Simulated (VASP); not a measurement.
Set up this calculation in VASP 6.6.1, as the native input.

* Task: single point
* Functional: r2SCAN
* Potentials or basis: VASP PAW PBE potentials, release 64 (Hf_pv, O)
* Cutoff: 520 eV
* k mesh: 12 × 12 × 1
* Occupations: gaussian, width 0.01 eV
* Spin: no spin polarisation
* Dipole correction: yes
* Further INCAR settings: ALGO = Normal; EDIFF = 1e-06; NBANDS = 18

The system is HfO2, a slab with vacuum.

```
Hf O
1.0
     3.09604    0.00000    0.00000
    -1.54802    2.68125    0.00000
     0.00000    0.00000   29.68409
Hf O
1 2
Direct
  0.33333 0.66667 0.30319
  0.66667 0.33333 0.34203
  0.66667 0.33333 0.26435
```

The input as run:

POSCAR

```
HfO2
1.0
    3.0960359904      0.0000000000      0.0000000000
   -1.5480179952      2.6812458187      0.0000000000
    0.0000000000      0.0000000000     29.6840926408
Hf O
1 2
Direct
    0.3333333333      0.6666666667      0.3031926934
    0.6666666667      0.3333333333      0.3420346237
    0.6666666667      0.3333333333      0.2643507632
```

INCAR.step1

```
PREC = Accurate
ENCUT = 520
ISMEAR = 0
SIGMA = 0.01
LREAL = False
LASPH = True
NELM = 60
LDIPOL = True
IDIPOL = 3
DIPOL = 0.5 0.5 0.303
NBANDS = 18
GGA = PE
ALGO = Normal
EDIFF = 1E-4
LWAVE = True
LCHARG = False
```

INCAR.step2

```
PREC = Accurate
ENCUT = 520
EDIFF = 1E-6
ISMEAR = 0
SIGMA = 0.01
LREAL = False
LASPH = True
NELM = 60
ALGO = Normal
ISIF = 2
LWAVE = False
LCHARG = False
LDIPOL = True
IDIPOL = 3
DIPOL = 0.5 0.5 0.303
METAGGA = R2SCAN
LMIXTAU = True
NBANDS = 18
ISTART = 1
```

KPOINTS

```
Automatic mesh
0
Gamma
  12 12 1
```

Potentials or basis: VASP PAW PBE potentials, release 64 (Hf_pv, O).

Launch:

```sh
$ cat potpaw_PBE.64/Hf_pv/POTCAR potpaw_PBE.64/O/POTCAR > POTCAR
$ cp INCAR.step1 INCAR
$ mpirun -np 1 vasp_std > vasp.out
$ cp INCAR.step2 INCAR
$ mpirun -np 1 vasp_std > vasp.out
```

Results of the run:

The largest force is 0.173 eV/Å and the band gap on the k mesh is 2.46 eV (least direct gap 2.57 eV).

Caveat: the PAW data sets were made with another functional, which shifts forces and pressure a little; spin-orbit coupling is left out, which moves the levels of the heavy elements.

It took 19 min on 1 thread of Intel Xeon 8259CL (shared host), peak memory 0.43 GiB.
